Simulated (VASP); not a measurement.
# NaI (Fm-3m) in VASP: notebook

The runs below take NaI through single point, with PBE.

All numbers are computed with VASP 6.6.1; they aren't measurements. Logs are shortened: lines on timing, memory, paths and dates and some standing lists are left out, and cuts for length are marked.

## Step 1: The cell of the first run

Symmetry: Fm-3m, No. 225, cubic system. The conventional cell has a = 6.473 Å, b = 6.473 Å, c = 6.473 Å, α = 90.00°, β = 90.00°, γ = 90.00°. Na (site symmetry m-3m) has 6 I at 3.24 Å within 4.3 Å. Within 4.3 Å of I (site symmetry m-3m) lie 6 Na at 3.24 Å.

## Step 2: Single point, PBE

The input, INCAR:

```
  PREC = Accurate
  ENCUT = 500
  EDIFF = 1E-6
  ISMEAR = 0
  SIGMA = 0.2
  LREAL = False
  LASPH = True
  NELM = 120
  ALGO = Normal
  ISIF = 2
  LWAVE = False
  LCHARG = True
  GGA = PE
  LELF = True
  LVHAR = True
  NBANDS = 14
  GGA_COMPAT = False
```

The input, KPOINTS:

```
regular mesh
0
Gamma
  8 8 8
```

The input, POSCAR:

```
NaI
1.0
    0.0000000000      3.2364000000      3.2364000000
    3.2364000000      0.0000000000      3.2364000000
    3.2364000000      3.2364000000      0.0000000000
Na I
1 1
Direct
    0.0000000000      0.0000000000      0.0000000000
    0.5000000000      0.5000000000      0.5000000000
```

Potentials or basis: VASP PAW PBE potentials, release 64 (Na_pv, I).

Started as:

```console
$ cat potpaw_PBE.64/Na_pv/POTCAR potpaw_PBE.64/I/POTCAR > POTCAR
$ mpirun -np 1 vasp_std > vasp.out
```

OUTCAR:

```text
PREC = Accurate
   ENCUT = 500
   EDIFF = 1E-6
   ISMEAR = 0
   LREAL = False
   LASPH = True
   NELM = 120
   ISIF = 2
   GGA = PE

 ion  position               nearest neighbor table
   1  0.000  0.000  0.000-
   2  0.500  0.500  0.500-

  LATTYP: Found a face centered cubic cell.
 ALAT       =     6.4728000000

  Lattice vectors:

 A1 = (   0.0000000000,   3.2364000000,   3.2364000000)
 A2 = (   3.2364000000,   0.0000000000,   3.2364000000)
 A3 = (   3.2364000000,   3.2364000000,   0.0000000000)

Analysis of symmetry for initial positions (statically):
=====================================================================
 Subroutine PRICEL returns:
 Original cell was already a primitive cell.

 Routine SETGRP: Setting up the symmetry group for a
 face centered cubic supercell.

 Subroutine GETGRP returns: Found 48 space group operations
 (whereof 48 operations were pure point group operations)
 out of a pool of 48 trial point group operations.

The static configuration has the point symmetry O_h .

Analysis of symmetry for dynamics (positions and initial velocities):
=====================================================================
 Subroutine PRICEL returns:
 Original cell was already a primitive cell.

 Routine SETGRP: Setting up the symmetry group for a
 face centered cubic supercell.

 Subroutine GETGRP returns: Found 48 space group operations
 (whereof 48 operations were pure point group operations)
 out of a pool of 48 trial point group operations.

The dynamic configuration has the point symmetry O_h .

 Subroutine INISYM returns: Found 48 space group operations
 (whereof 48 operations are pure point group operations),
 and found     1 'primitive' translations

----------------------------------------------------------------------------------------

                                     Primitive cell

  volume of cell :      67.7980

  direct lattice vectors                    reciprocal lattice vectors
     0.000000000  3.236400000  3.236400000    -0.154492646  0.154492646  0.154492646
     3.236400000  0.000000000  3.236400000     0.154492646 -0.154492646  0.154492646
     3.236400000  3.236400000  0.000000000     0.154492646  0.154492646 -0.154492646

  length of vectors
     4.576960773  4.576960773  4.576960773     0.267589113  0.267589113  0.267589113

  position of ions in fractional coordinates (direct lattice)
     0.000000000  0.000000000  0.000000000
[... 87 lines left out ...]
   TEBEG  =    0.0;   TEEND  =   0.0 temperature during run
   PSTRESS=    0.0 pullay stress
   NELECT =      14.0000    total number of electrons
   NUPDOWN=      -1.0000    fix difference up-down
   EMIN   =  10.00;   EMAX   =-10.00  energy-range for DOS
   EFERMI =   0.00;   METHOD = LEGACY
   ISMEAR =     0;   SIGMA  =   0.20  broadening in eV -4-tet -1-fermi 0-gaus
   EFERMI_NEDOS =   21; number of points for ismear=-14 and -15
   IALGO  =     38    algorithm
   IMIX   =      4    mixing-type and parameters
     AMIX     =   0.40;   BMIX     =  1.00
     AMIX_MAG =   1.60;   BMIX_MAG =  1.00
  volume/ion in A,a.u.               =      33.90       228.76
  Fermi-wavevector in a.u.,A,eV,Ry     =   0.967636  1.828567 12.739397  0.936319
  Thomas-Fermi vector in A             =   2.097538
   LORBIT       =      0    0 simple, 1 ext, 2 COOP (PROOUT), +10 PAW based schemes
   GGA     = PE    functional components
   LHFCALC =     F    Hartree Fock is set to
   AEXX    =    0.0000 exact exchange contribution
   IVDW    =     0    specifies the selected vdW correction
   LEPSILON=     F    determine dielectric tensor
   LRPA    =     F    only Hartree local field effects (RPA)
 non-spin polarized calculation
 Gauss-broadening in eV      SIGMA  =   0.20
  energy-cutoff  :      500.00
  volume of cell :       67.80
 maximum number of plane-waves:      1759
 NGX is ok and might be reduce to    36

 number of electron      13.9999993 magnetization

 Free energy of the ion-electron system (eV)
  ---------------------------------------------------
  ext. energy  EPLUGINS =         0.00000000
  ---------------------------------------------------
  free energy    TOTEN  =        -5.38501663 eV

  energy without entropy =       -5.38501663  energy(sigma->0) =       -5.38501663

 E-fermi :   1.7085     XC(G=0):  -7.7050

 val. band max:        0.8063567945   @ k =   0.0000   0.0000   0.0000
 cond. band min:       4.4467831778   @ k =   0.0000   0.0000   0.0000
 fundamental gap:      3.6404263833
 Fermi energy:         1.7084774379

 k-point     1 :       0.0000    0.0000    0.0000
  band No.  band energies     occupation
      1     -21.6329      2.00000
      2     -21.6329      2.00000
      3     -21.6329      2.00000
      4     -10.2112      2.00000
      5       0.8064      2.00000
      6       0.8064      2.00000
      7       0.8064      2.00000
      8       4.4468      0.00000
      9       8.7361      0.00000
     10       8.7361      0.00000
     11       8.7361      0.00000
     12      10.5543      0.00000
     13      10.5543      0.00000
     14      11.2413      0.00000
[... 377 lines left out ...]
      1     -21.6373      2.00000
      2     -21.6345      2.00000
      3     -21.6337      2.00000
      4      -9.8553      2.00000
      5      -1.0996      2.00000
      6      -0.1044      2.00000
      7       0.3211      2.00000
      8       6.9426      0.00000
      9       7.1030      0.00000
     10       9.0718      0.00000
     11       9.0803      0.00000
     12      11.2962      0.00000
     13      12.2494      0.00000
     14      13.5077      0.00000

 [... further k-points ...]

------------------------ aborting loop because EDIFF is reached ----------------------------------------

  FORCE on cell =-STRESS in cart. coord.  units (eV):
  Direction    XX          YY          ZZ          XY          YZ          ZX
  --------------------------------------------------------------------------------------
  -------------------------------------------------------------------------------------
  Total        0.1840727      0.1840727      0.1840727      0.0000000      0.0000000     -0.0000000
  in kB        4.3499418      4.3499418      4.3499418      0.0000000      0.0000000     -0.0000000
  external PRESSURE =       4.3499418 kB  Pullay stress =       0.0000000 kB

 VOLUME and BASIS-vectors are now :
 -----------------------------------------------------------------------------
  energy-cutoff  :      500.00
  volume of cell :       67.80
      direct lattice vectors                 reciprocal lattice vectors
     0.000000000  3.236400000  3.236400000    -0.154492646  0.154492646  0.154492646
     3.236400000  0.000000000  3.236400000     0.154492646 -0.154492646  0.154492646
     3.236400000  3.236400000  0.000000000     0.154492646  0.154492646 -0.154492646

 POSITION                                       TOTAL-FORCE (eV/Angst)
 -----------------------------------------------------------------------------------
      0.00000      0.00000      0.00000         0.000000     -0.000000     -0.000000
      3.23640      3.23640      3.23640        -0.000000      0.000000      0.000000
 -----------------------------------------------------------------------------------
    total drift:                                0.000000      0.000000      0.000000

  FREE ENERGIE OF THE ION-ELECTRON SYSTEM (eV)
  ---------------------------------------------------
  free  energy   TOTEN  =        -5.3850166329 eV

  energy  without entropy=       -5.3850166329  energy(sigma->0) =       -5.38501663
```

OSZICAR:

```text
N       E                     dE             d eps       ncg     rms          rms(c)
DAV:   1     0.808989954345E+02    0.80899E+02   -0.63963E+03   812   0.868E+02
DAV:   2     0.978868578239E+00   -0.79920E+02   -0.74589E+02   848   0.218E+02
DAV:   3    -0.529700416119E+01   -0.62759E+01   -0.62348E+01  1058   0.592E+01
DAV:   4    -0.544983474117E+01   -0.15283E+00   -0.15279E+00  1022   0.935E+00
DAV:   5    -0.545272807922E+01   -0.28933E-02   -0.28933E-02  1048   0.125E+00    0.162E+00
DAV:   6    -0.539158652408E+01    0.61142E-01   -0.70998E-02  1004   0.155E+00    0.110E+00
DAV:   7    -0.538296770326E+01    0.86188E-02   -0.64918E-02  1016   0.130E+00    0.611E-01
DAV:   8    -0.538504035028E+01   -0.20726E-02   -0.54232E-03   950   0.578E-01    0.182E-01
DAV:   9    -0.538500159147E+01    0.38759E-04   -0.21524E-04   956   0.126E-01    0.400E-02
DAV:  10    -0.538501565035E+01   -0.14059E-04   -0.36243E-05  1004   0.599E-02    0.101E-02
DAV:  11    -0.538501663292E+01   -0.98257E-06   -0.40575E-06  1022   0.189E-02
   1 F= -.53850166E+01 E0= -.53850166E+01  d E =-.186877E-11
```

stdout:

```text
POSCAR found type information on POSCAR NaI
 POSCAR found :  2 types and       2 ions
 scaLAPACK will be used
 LDA part: xc-table for (Slater+PW92), standard interpolation
 POSCAR, INCAR and KPOINTS ok, starting setup
 FFT: planning ... GRIDC
 FFT: planning ... GRID_SOFT
 FFT: planning ... GRID
 WAVECAR not read
 entering main loop
```

Run time: 28 s. Hardware: 1 thread of Intel Xeon Platinum 8259CL at 2.50GHz (Skylake/Cascade Lake), shared host; peak memory 0.21 GiB.

Results:

```
Free energy            : -5.3850 eV
Pressure               : 0.4 GPa
Band gap on the k mesh : 3.64 eV
```

Levels at points of the mesh, in eV from the valence-band top:
```tsv
k point	band 5	band 6	band 7	band 8	band 9	band 10
(0.00, 0.00, 0.00)	0.00	0.00	0.00	3.64	7.93	7.93
(0.50, 0.00, 0.00)	-2.18	-0.28	-0.28	5.09	7.44	7.44
(0.50, 0.50, 0.00)	-1.90	-0.74	-0.74	4.49	5.55	9.87
```

Caveat: spin-orbit coupling is left out, which moves the levels of the heavy elements.

## Step 3: Single point, PBE

The input, INCAR:

```
PREC = Accurate ; ENCUT = 500
EDIFF = 1E-6 ; ISMEAR = 1
SIGMA = 0.15 ; LREAL = False
LASPH = True ; NELM = 120
ALGO = Normal ; ISIF = 2
LWAVE = False ; LCHARG = False
GGA = PE ; NBANDS = 14
GGA_COMPAT = False
```

KPOINTS is that of step 2.

POSCAR is that of step 2.

Potentials or basis: VASP PAW PBE potentials, release 64 (Na_pv, I).

Started as:

```console
$ cat potpaw_PBE.64/Na_pv/POTCAR potpaw_PBE.64/I/POTCAR > POTCAR
$ mpirun -np 1 vasp_std > vasp.out
```

Wall time 21 s (1 thread of Intel Xeon Platinum 8259CL at 2.50GHz (Skylake/Cascade Lake), shared host); peak memory 0.21 GiB.

It converged, with:

| Property | Result |
| --- | --- |
| Free energy | -5.3840 eV |
| Pressure | 0.4 GPa |
| Band gap on the k mesh | 3.64 eV |

Levels at points of the mesh, in eV from the valence-band top:
```
           k point  band 5  band 6  band 7  band 8  band 9  band 10
(0.00, 0.00, 0.00)    0.00    0.00    0.00    3.64    7.93     7.93
(0.50, 0.00, 0.00)   -2.18   -0.28   -0.28    5.09    7.44     7.44
(0.50, 0.50, 0.00)   -1.90   -0.74   -0.74    4.49    5.56     9.87
```

Caveat: spin-orbit coupling is left out, which moves the levels of the heavy elements. PBE gaps usually lie below the measured ones, often by a third to a half.
